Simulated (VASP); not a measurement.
SnO2:

```
Sn O
1.0
     2.74505   -2.90413    0.00000
     2.74505    2.90413    0.00000
    -2.30382    0.00000    5.12831
Sn O
2 4
Direct
  0.42518 0.57482 0.25000
  0.57482 0.42518 0.75000
  0.82745 0.58807 0.09090
  0.17255 0.41193 0.90910
  0.41193 0.17255 0.40910
  0.58807 0.82745 0.59090
```

* Program: VASP 6.6.1
* Task: relaxation of cell and atoms
* Functional: PBE
* Potentials or basis: VASP PAW PBE potentials, release 64 (Sn_d, O)
* Cutoff: 600 eV
* k mesh: 4 × 4 × 4
* Occupations: gaussian, width 0.1 eV
* Spin: no spin polarisation

At the start: pressure 43.4 GPa; volume 13.63 Å³/atom.

Question: How do energy, volume and symmetry change on relaxing?

Answer: Over 29 steps the energy falls by 1008.6 meV/atom and the volume is 14.22 Å³/atom (+4.3 %); space group C2/c (No. 15, to 0.1 Å) before, I4_1/amd (No. 141, to 0.1 Å).

Step by step:
| step | energy change (eV) | largest force (eV/Å) | pressure (GPa) | volume (Å³) |
| --- | --- | --- | --- | --- |
| 1 | 0.0000 | 8.5181 | 43.42 | 81.77 |
| 2 | 0.1898 | 0.7330 | -17.90 | 131.65 |
| 3 | -1.6465 | 1.2629 | -17.38 | 118.80 |
| 4 | -2.9415 | 1.6295 | -15.97 | 109.81 |
| 5 | -4.3666 | 2.0222 | -6.18 | 95.25 |
| 6 | -4.3717 | 2.0216 | -2.87 | 93.07 |
| 7 | -4.3815 | 2.0253 | -4.35 | 93.98 |
| 8 | -5.2146 | 1.7658 | -4.31 | 90.64 |
| 9 | -5.5895 | 0.9554 | -1.63 | 86.92 |
| 10 | -5.8017 | 0.8096 | 3.25 | 83.80 |
| 11 | -5.8057 | 0.6712 | 2.52 | 84.16 |
| 12 | -5.9731 | 0.3051 | -0.39 | 85.38 |
| 13 | -5.9819 | 0.3073 | -1.13 | 85.71 |
| 14 | -6.0137 | 0.2500 | 1.14 | 84.74 |
| 15 | -6.0138 | 0.2483 | 1.23 | 84.71 |
| 16 | -6.0274 | 0.1194 | -0.53 | 85.64 |
| 17 | -6.0275 | 0.1226 | -0.41 | 85.57 |
| 18 | -6.0340 | 0.0958 | -0.24 | 85.36 |
| 19 | -6.0370 | 0.1308 | -0.01 | 85.07 |
| 20 | -6.0415 | 0.0631 | 0.59 | 84.86 |
| 21 | -6.0416 | 0.0590 | 0.70 | 84.82 |
| 22 | -6.0439 | 0.0508 | -0.60 | 85.61 |
| 23 | -6.0441 | 0.0446 | -0.34 | 85.44 |
| 24 | -6.0468 | 0.0717 | -0.25 | 85.43 |
| 25 | -6.0489 | 0.1191 | -0.13 | 85.40 |
| 26 | -6.0510 | 0.0641 | 0.21 | 85.16 |
| 27 | -6.0510 | 0.0619 | 0.20 | 85.17 |
| 28 | -6.0513 | 0.0524 | -0.21 | 85.38 |
| 29 | -6.0515 | 0.0161 | -0.06 | 85.30 |

Final structure:
```
CELL_PARAMETERS angstrom
2.86309 -2.86684 -0.10632
2.86309 2.86684 -0.10632
-2.65095 0.00000 5.29449
ATOMIC_POSITIONS crystal
Sn 0.37425 0.62575 0.25000
Sn 0.62575 0.37425 0.75000
O 0.82707 0.57781 0.15486
O 0.17293 0.42219 0.84514
O 0.42219 0.17293 0.34514
O 0.57781 0.82707 0.65486
```

A run of the PBE cell relaxation behind this (6 atoms in its input) took 20 min (wall time) on one MPI rank of Intel Xeon Platinum 8259CL (Skylake/Cascade Lake). The command was `mpirun -np 1 vasp_std > vasp.out`. The host was shared, so the time is rough.
